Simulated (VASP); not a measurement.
**MnHg: single point with PBE**

Crystal: MnHg.

```
Mn Hg
1.0
     3.31500    0.00000    0.00000
     0.00000    3.31500    0.00000
     0.00000    0.00000    3.31500
Mn Hg
1 1
Cartesian
  1.6575 1.6575 1.6575
  0.0000 0.0000 0.0000
```

| Property | Result |
| --- | --- |
| Program | VASP 6.6.1 |
| Task | single point |
| Functional | PBE |
| Potentials or basis | VASP PAW PBE potentials, release 64 (Mn_pv, Hg) |
| Cutoff | 500 eV |
| k mesh | 10 × 10 × 10 |
| Occupations | fermi-dirac, width 0.1 eV |
| Spin | no spin polarisation |

```yaml
Pressure: -13.8 GPa
Band_gap_on_the_k_mesh: zero (an odd number of electrons rules out a gap without spin polarisation)
```

Levels at points of the mesh, in eV from the Fermi level:
```csv
k point,band 8,band 9,band 10,band 11,band 12,band 13,band 14,band 15,band 16,band 17
"(0.00, 0.00, 0.00)",-6.55,-6.55,-0.69,-0.69,0.29,0.29,0.29,5.81,5.81,5.81
"(0.50, 0.00, 0.00)",-6.43,-4.39,-4.06,-1.01,-0.52,-0.52,0.10,0.77,10.96,10.96
"(0.50, 0.50, 0.00)",-5.98,-3.22,-0.80,-0.80,-0.45,0.19,0.19,0.49,2.36,4.32
"(0.50, 0.50, 0.50)",-5.96,-1.87,-1.87,-1.87,0.52,0.52,1.00,5.36,5.36,5.36
```

It took 18 s on 1 thread of Intel(R) Xeon(R) Processor (Emerald Rapids), on a shared host, peak memory 0.16 GiB.

Caveat: the cell stands under tension; spin-orbit coupling is left out, which moves the levels of the heavy elements; the run has no spin polarisation. Spin polarisation is off, so any magnetic state and its effect on volume and gap are missing.
